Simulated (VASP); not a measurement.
# Li3Si2N3 (Pm-3m) in VASP: single point with PBE

Aim: the single point of Li3Si2N3 with PBE.

Everything below comes from runs of VASP 6.6.1. Logs are shortened: lines on timing, memory, paths and dates and some standing lists are left out, and cuts for length are marked.

## (1) The cell of the first run

It takes space group Pm-3m (No. 221, cubic). The conventional cell has a = 4.139 Å, b = 4.139 Å, c = 4.139 Å, α = 90.00°, β = 90.00°, γ = 90.00°. Within 2.7 Å of Li (site symmetry 4/mmm) lie 2 Si at 2.07 Å and 4 N at 2.07 Å. Si (site symmetry m-3m) has 6 N at 2.07 Å within 2.7 Å. Within 2.7 Å of Si (site symmetry m-3m) lie 6 Li at 2.07 Å. N (site symmetry 4/mmm) has 4 Li at 2.07 Å and 2 Si at 2.07 Å within 2.7 Å.

The cell was generated, and may not be a known phase.

## (2) Single point, PBE

The input, INCAR:

```
ALGO = Normal
EDIFF = 1E-6
ENCUT = 750
GGA = PE
GGA_COMPAT = F
ISIF = 2
ISMEAR = 0
LASPH = T
LCHARG = F
LREAL = F
LWAVE = F
NBANDS = 26
NELM = 120
PREC = Accurate
SIGMA = 0.2
```

The input, KPOINTS:

```
k-points
0
Gamma
  4 4 4
```

The input, POSCAR:

```
Li3Si2N3
1.0
    4.1389877266      0.0000000000      0.0000000000
    0.0000000000      4.1389877266      0.0000000000
    0.0000000000      0.0000000000      4.1389877266
Li Si N
3 2 3
Direct
    0.5000000000      0.0000000000      0.0000000000
    0.0000000000      0.5000000000      0.0000000000
    0.0000000000      0.0000000000      0.5000000000
    0.5000000000      0.5000000000      0.5000000000
    0.0000000000      0.0000000000      0.0000000000
    0.0000000000      0.5000000000      0.5000000000
    0.5000000000      0.0000000000      0.5000000000
    0.5000000000      0.5000000000      0.0000000000
```

Potentials or basis: VASP PAW PBE potentials, release 64 (Li_sv, Si, N).

Started as:

```console
> cat potpaw_PBE.64/Li_sv/POTCAR potpaw_PBE.64/Si/POTCAR potpaw_PBE.64/N/POTCAR > POTCAR
> mpirun -np 1 vasp_std > vasp.out
```

OUTCAR:

```text
EDIFF = 1E-6
   ENCUT = 750
   GGA = PE
   ISIF = 2
   ISMEAR = 0
   LASPH = T
   LREAL = F
   NELM = 120
   PREC = Accurate

 ion  position               nearest neighbor table
   1  0.500  0.000  0.000-   5 2.07   7 2.07   8 2.07   7 2.07   8 2.07   5 2.07
   2  0.000  0.500  0.000-   5 2.07   6 2.07   8 2.07   6 2.07   5 2.07   8 2.07
   3  0.000  0.000  0.500-   5 2.07   6 2.07   7 2.07   5 2.07   6 2.07   7 2.07
   4  0.500  0.500  0.500-   6 2.07   7 2.07   8 2.07   8 2.07   7 2.07   6 2.07
   5  0.000  0.000  0.000-   1 2.07   2 2.07   3 2.07   3 2.07   2 2.07   1 2.07
   6  0.000  0.500  0.500-   2 2.07   3 2.07   4 2.07   2 2.07   3 2.07   4 2.07
   7  0.500  0.000  0.500-   1 2.07   3 2.07   4 2.07   1 2.07   4 2.07   3 2.07
   8  0.500  0.500  0.000-   1 2.07   2 2.07   4 2.07   4 2.07   1 2.07   2 2.07

  LATTYP: Found a simple cubic cell.
 ALAT       =     4.1389877266

  Lattice vectors:

 A1 = (   4.1389877266,   0.0000000000,   0.0000000000)
 A2 = (   0.0000000000,   4.1389877266,   0.0000000000)
 A3 = (   0.0000000000,   0.0000000000,   4.1389877266)

Analysis of symmetry for initial positions (statically):
=====================================================================
 Subroutine PRICEL returns:
 Original cell was already a primitive cell.

 Routine SETGRP: Setting up the symmetry group for a
 simple cubic supercell.

 Subroutine GETGRP returns: Found 48 space group operations
 (whereof 48 operations were pure point group operations)
 out of a pool of 48 trial point group operations.

The static configuration has the point symmetry O_h .

Analysis of symmetry for dynamics (positions and initial velocities):
=====================================================================
 Subroutine PRICEL returns:
 Original cell was already a primitive cell.

 Routine SETGRP: Setting up the symmetry group for a
 simple cubic supercell.

 Subroutine GETGRP returns: Found 48 space group operations
 (whereof 48 operations were pure point group operations)
 out of a pool of 48 trial point group operations.

The dynamic configuration has the point symmetry O_h .

 Subroutine INISYM returns: Found 48 space group operations
 (whereof 48 operations are pure point group operations),
 and found     1 'primitive' translations

----------------------------------------------------------------------------------------

                                     Primitive cell

  volume of cell :      70.9059

  direct lattice vectors                    reciprocal lattice vectors
     4.138987727  0.000000000  0.000000000     0.241604969  0.000000000  0.000000000
     0.000000000  4.138987727  0.000000000     0.000000000  0.241604969  0.000000000
     0.000000000  0.000000000  4.138987727     0.000000000  0.000000000  0.241604969

  length of vectors
     4.138987727  4.138987727  4.138987727     0.241604969  0.241604969  0.241604969

  position of ions in fractional coordinates (direct lattice)
     0.500000000  0.000000000  0.000000000
     0.000000000  0.500000000  0.000000000
     0.000000000  0.000000000  0.500000000
     0.500000000  0.500000000  0.500000000
     0.000000000  0.000000000  0.000000000
     0.000000000  0.500000000  0.500000000
     0.500000000  0.000000000  0.500000000
     0.500000000  0.500000000  0.000000000

  ion indices of the primitive-cell ions
   primitive index   ion index
                 1           1
                 2           2
                 3           3
                 4           4
                 5           5
                 6           6
                 7           7
                 8           8

----------------------------------------------------------------------------------------

 KPOINTS: k-points

Automatic generation of k-mesh.
 Grid dimensions read from file:
 generate k-points for:    4    4    4

 Generating k-lattice:

  Cartesian coordinates                     Fractional coordinates (reciprocal lattice)
     0.060401242  0.000000000  0.000000000     0.250000000  0.000000000  0.000000000
     0.000000000  0.060401242  0.000000000     0.000000000  0.250000000  0.000000000
     0.000000000  0.000000000  0.060401242     0.000000000  0.000000000  0.250000000

  Length of vectors
     0.060401242  0.060401242  0.060401242

  Shift w.r.t. Gamma in fractional coordinates (k-lattice)
     0.000000000  0.000000000  0.000000000

 Subroutine IBZKPT returns following result:
 ===========================================

 Found     10 irreducible k-points:

 Following reciprocal coordinates:
            Coordinates               Weight
  0.000000  0.000000  0.000000      1.000000
  0.250000  0.000000  0.000000      6.000000
  0.500000  0.000000  0.000000      3.000000
  0.250000  0.250000  0.000000     12.000000
  0.500000  0.250000  0.000000     12.000000
  0.500000  0.500000  0.000000      3.000000
  0.250000  0.250000  0.250000      8.000000
  0.500000  0.250000  0.250000     12.000000
  0.500000  0.500000  0.250000      6.000000
  0.500000  0.500000  0.500000      1.000000
   k-points           NKPTS =     10   k-points in BZ     NKDIM =     10   number of bands    NBANDS=     26
   number of dos      NEDOS =    301   number of ions     NIONS =      8
   total plane-waves  NPLWV =  64000
   dimension x,y,z NGX =    40 NGY =   40 NGZ =   40
   dimension x,y,z NGXF=    80 NGYF=   80 NGZF=   80
   ions per type =               3   2   3
   NGX,Y,Z   is equivalent  to a cutoff of  16.07, 16.07, 16.07 a.u.
   NGXF,Y,Z  is equivalent  to a cutoff of  32.13, 32.13, 32.13 a.u.
 SYSTEM =  unknown system
   PREC   = accura    normal or accurate (medium, high low for compatibility)
   ISTART =      0    job   : 0-new  1-cont  2-samecut
   ICHARG =      2    charge: 1-file 2-atom 10-const
   ISPIN  =      1    spin polarized calculation?
   LNONCOLLINEAR =      F non collinear calculations
   LSORBIT =      F    spin-orbit coupling
   LASPH  =      T    aspherical Exc in radial PAW
   ENCUT  =  750.0 eV  55.12 Ry    7.42 a.u.   9.24  9.24  9.24*2*pi/ulx,y,z
   NELM   =    120;   NELMIN=  2; NELMDL= -5     # of ELM steps
   EDIFF  = 0.1E-05   stopping-criterion for ELM
   LREAL  =      F    real-space projection
   EDIFFG = 0.1E-04   stopping-criterion for IOM
   NSW    =      0    number of steps for IOM
   IBRION =     -1    ionic relax: 0-MD 1-quasi-New 2-CG
   NFREE  =      0    steps in history (QN), initial steepest desc. (CG)
   ISIF   =      2    stress and relaxation
   ISYM   =      2    0-nonsym 1-usesym 2-fastsym
   POTIM  = 0.5000    time-step for ionic-motion
   TEBEG  =    0.0;   TEEND  =   0.0 temperature during run
   PSTRESS=    0.0 pullay stress
   NELECT =      32.0000    total number of electrons
   NUPDOWN=      -1.0000    fix difference up-down
   EMIN   =  10.00;   EMAX   =-10.00  energy-range for DOS
   EFERMI =   0.00;   METHOD = LEGACY
   ISMEAR =     0;   SIGMA  =   0.20  broadening in eV -4-tet -1-fermi 0-gaus
   EFERMI_NEDOS =   21; number of points for ismear=-14 and -15
   IALGO  =     38    algorithm
   IMIX   =      4    mixing-type and parameters
     AMIX     =   0.40;   BMIX     =  1.00
     AMIX_MAG =   1.60;   BMIX_MAG =  1.00
  volume/ion in A,a.u.               =       8.86        59.81
  Fermi-wavevector in a.u.,A,eV,Ry     =   1.255733  2.372992 21.454560  1.576866
  Thomas-Fermi vector in A             =   2.389475
   LORBIT       =      0    0 simple, 1 ext, 2 COOP (PROOUT), +10 PAW based schemes
   GGA     = PE    functional components
   LHFCALC =     F    Hartree Fock is set to
   AEXX    =    0.0000 exact exchange contribution
   IVDW    =     0    specifies the selected vdW correction
   LEPSILON=     F    determine dielectric tensor
   LRPA    =     F    only Hartree local field effects (RPA)
 non-spin polarized calculation
 Gauss-broadening in eV      SIGMA  =   0.20
  energy-cutoff  :      750.00
  volume of cell :       70.91
 maximum number of plane-waves:      3362
 NGX is ok and might be reduce to    40

 number of electron      31.9999989 magnetization

 Free energy of the ion-electron system (eV)
  ---------------------------------------------------
  ext. energy  EPLUGINS =         0.00000000
  ---------------------------------------------------
  free energy    TOTEN  =       -37.23931217 eV

  energy without entropy =      -37.21353350  energy(sigma->0) =      -37.22642283

 E-fermi :   6.4782     XC(G=0): -11.2268

 val. band max:        6.2905115668   @ k =   0.2500   0.2500   0.2500
 cond. band min:       6.4815714690   @ k =   0.0000   0.0000   0.0000
 fundamental gap:      0.1910599022
 Fermi energy:         6.4782002160

 k-point     1 :       0.0000    0.0000    0.0000
  band No.  band energies     occupation
      1     -38.1707      2.00000
      2     -38.1220      2.00000
      3     -38.1220      2.00000
      4      -9.0821      2.00000
      5      -5.7626      2.00000
      6      -5.7626      2.00000
[... 18 lines left out ...]
     25      16.1901      0.00000
     26      18.8460      0.00000

 k-point     2 :       0.2500    0.0000    0.0000
  band No.  band energies     occupation
      1     -38.1642      2.00000
      2     -38.1278      2.00000
      3     -38.1219      2.00000
      4      -8.8083      2.00000
      5      -6.3295      2.00000
      6      -5.7981      2.00000
[... 18 lines left out ...]
     25      16.6160      0.00000
     26      16.7787      0.00000

 k-point     3 :       0.5000    0.0000    0.0000
  band No.  band energies     occupation
      1     -38.1541      2.00000
      2     -38.1372      2.00000
      3     -38.1218      2.00000
      4      -8.3648      2.00000
      5      -7.0443      2.00000
      6      -5.8330      2.00000
[... 166 lines left out ...]
 k-point     9 :       0.5000    0.5000    0.2500
  band No.  band energies     occupation
      1     -38.1370      2.00000
      2     -38.1366      2.00000
      3     -38.1366      2.00000
      4      -7.2591      2.00000
      5      -6.9579      2.00000
      6      -6.9579      2.00000
[... 18 lines left out ...]
     25      15.5425      0.00000
     26      15.5433      0.00000

 k-point    10 :       0.5000    0.5000    0.5000
  band No.  band energies     occupation
      1     -38.1365      2.00000
      2     -38.1365      2.00000
      3     -38.1365      2.00000
      4      -6.9593      2.00000
      5      -6.9593      2.00000
      6      -6.9593      2.00000
[... 18 lines left out ...]
     25      14.5196      0.00000
     26      14.7352      0.00000

------------------------ aborting loop because EDIFF is reached ----------------------------------------

  FORCE on cell =-STRESS in cart. coord.  units (eV):
  Direction    XX          YY          ZZ          XY          YZ          ZX
  --------------------------------------------------------------------------------------
  -------------------------------------------------------------------------------------
  Total       -0.0125441     -0.0125441     -0.0125441      0.0000000      0.0000000     -0.0000000
  in kB       -0.2834437     -0.2834437     -0.2834437      0.0000000      0.0000000     -0.0000000
  external PRESSURE =      -0.2834437 kB  Pullay stress =       0.0000000 kB

 VOLUME and BASIS-vectors are now :
 -----------------------------------------------------------------------------
  energy-cutoff  :      750.00
  volume of cell :       70.91
      direct lattice vectors                 reciprocal lattice vectors
     4.138987727  0.000000000  0.000000000     0.241604969  0.000000000  0.000000000
     0.000000000  4.138987727  0.000000000     0.000000000  0.241604969  0.000000000
     0.000000000  0.000000000  4.138987727     0.000000000  0.000000000  0.241604969

 POSITION                                       TOTAL-FORCE (eV/Angst)
 -----------------------------------------------------------------------------------
      2.06949      0.00000      0.00000         0.000000      0.000000      0.000000
      0.00000      2.06949      0.00000         0.000000      0.000000      0.000000
      0.00000      0.00000      2.06949         0.000000      0.000000      0.000000
      2.06949      2.06949      2.06949         0.000000      0.000000      0.000000
      0.00000      0.00000      0.00000         0.000000      0.000000      0.000000
      0.00000      2.06949      2.06949         0.000000      0.000000      0.000000
      2.06949      0.00000      2.06949         0.000000      0.000000      0.000000
      2.06949      2.06949      0.00000         0.000000      0.000000      0.000000
 -----------------------------------------------------------------------------------
    total drift:                                0.000000      0.000000     -0.000000

  FREE ENERGIE OF THE ION-ELECTRON SYSTEM (eV)
  ---------------------------------------------------
  free  energy   TOTEN  =       -37.2393121681 eV

  energy  without entropy=      -37.2135334988  energy(sigma->0) =      -37.22642283
```

Run time: 45 s. Hardware: 1 thread of Intel Xeon (Emerald Rapids), shared host; peak memory 0.24 GiB.

Results:

| Property | Result |
| --- | --- |
| Free energy | -37.2393 eV |
| Pressure | 0.0 GPa |
| Band gap on the k mesh | zero (bands 16 and 17 overlap by 0.58 eV) |

Levels at points of the mesh, in eV from the Fermi level:
```csv
k point,band 14,band 15,band 16,band 17,band 18,band 19
"(0.00, 0.00, 0.00)",-1.34,-1.34,-1.34,0.00,2.36,2.36
"(0.50, 0.00, 0.00)",-1.06,-1.06,-0.72,0.44,1.18,1.18
"(0.50, 0.50, 0.00)",-1.76,-1.21,-1.02,0.25,2.43,2.43
"(0.50, 0.50, 0.50)",0.39,0.39,0.39,3.28,3.28,3.28
```

Caveat: the k points lie up to 0.38 Å⁻¹ apart, too coarse for converged energies and pressures of a metal.

The gap in the log of VASP goes by the Fermi energy; the results here count the filled bands.